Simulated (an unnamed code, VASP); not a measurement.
One calculation of BeS, two programs

```
Be S
1.0
     5.73182    0.00000    0.00000
     0.00000   11.95847    0.00000
     0.00000    0.00000    3.45422
Be S
8 8
Direct
  0.83686 0.66688 0.00000
  0.33686 0.83312 0.00000
  0.83893 0.91153 0.50000
  0.33893 0.58847 0.50000
  0.16314 0.33312 0.00000
  0.66314 0.16688 0.00000
  0.16107 0.08847 0.50000
  0.66107 0.41153 0.50000
  0.70826 0.83337 0.00000
  0.20826 0.66663 0.00000
  0.71012 0.58776 0.50000
  0.21012 0.91224 0.50000
  0.29174 0.16663 0.00000
  0.79174 0.33337 0.00000
  0.28988 0.41224 0.50000
  0.78988 0.08776 0.50000
```

Alike in both runs: functional PBE; k mesh 4 × 2 × 8; no spin polarisation.

The unnamed code relaxed the structure, and its values are those at the end. VASP's run is a single point on that final structure, the one shown.

```csv
,VASP,unnamed code
version,VASP 6.6.1,unnamed code
potentials or method,"VASP PAW PBE potentials, release 64 (Be, S)","scalar-relativistic, plane waves, PAW"
plane-wave cutoff (eV),520,420
occupations,"gaussian, width 0.01 eV",fixed
valence electrons in the cell,64,64
```

VASP gave:

| Property | Result |
| --- | --- |
| gap on the k mesh at the Fermi level (eV) | 3.73 |
| least direct gap on the mesh (eV) | 4.07 |
| pressure (GPa) | 0.0 |

Question: Which values does the unnamed code return?

Answer: gap on the k mesh at the Fermi level (eV): 3.72; least direct gap on the mesh (eV): 4.06; pressure (GPa): 0.0.

Run times:

- unnamed code: 43 s of wall time on 1 thread of an Intel Xeon 6975P-C (Granite Rapids), started by `dft run input.yaml --threads 1 --pin off --max-ram 2560MiB --backend cpu --events-out ev --progress --plain --runs-dir out`.

Each time is that of a single run on a shared host, so it is rough. The unnamed code's time covers its whole relaxation, of 4 steps. The unnamed code was a development build. These times show the scale of the cost.
